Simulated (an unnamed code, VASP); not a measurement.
One calculation of TaAs3, two programs

```
Ta As
1.0
     3.70101    2.13678    3.47598
    -3.70101    2.13678    3.47598
     0.00000   -4.27356    3.47598
Ta As
2 6
Direct
  0.26900 0.26900 0.26900
  0.73100 0.73100 0.73100
  0.79700 0.25200 0.79700
  0.79700 0.79700 0.25200
  0.25200 0.79700 0.79700
  0.20300 0.74800 0.20300
  0.74800 0.20300 0.20300
  0.20300 0.20300 0.74800
```

Alike in both runs: task single point; functional PBE; k mesh 3 × 3 × 3; occupations gaussian, width 0.1 eV; no spin polarisation.

|  | VASP | unnamed code |
| --- | --- | --- |
| version | VASP 6.6.1 | unnamed code |
| potentials or method | VASP PAW PBE potentials, release 64 (Ta_pv, As) | scalar-relativistic, plane waves, PAW |
| plane-wave cutoff (eV) | 520 | 420 |
| valence electrons in the cell | 52 | 116 |

|  | VASP | unnamed code | unnamed code less VASP |
| --- | --- | --- | --- |
| gap on the k mesh at the Fermi level (eV) | none | none | - |
| pressure (GPa) | 13.0 | 12.3 | -0.73 |
| traceless stress, the component that is largest in VASP (GPa) | -7.40 | -7.19 | +0.210 |
| rms of the force components (eV/Å) | 2.501 | 2.414 | -0.0867 |

Atom by atom the forces differ by 0.087 eV/Å (rms over components). A gap of «none» marks a metal or a gap that the smearing closes. With one functional, cell and mesh, what is left measures potentials, basis and numerics. VASP's potentials hold 52 valence electrons a cell and the unnamed code's 116, so a difference there can come from the potentials and not from the codes.

The k mesh is coarse, so the values compare programs but aren't converged. Spin-orbit coupling is off throughout.

Run times:

- unnamed code: 4.2 s of wall time on 1 thread of an Arm Neoverse V2, started by `dft run input.yaml --threads 1 --pin off --max-ram 2560MiB --backend cpu --events-out ev --progress --plain --runs-dir out`.

Each run was timed once on a host shared with other jobs, which can slow it. A run may also have computed things that aren't shown. The unnamed code was a development build. These times show the scale of the cost.
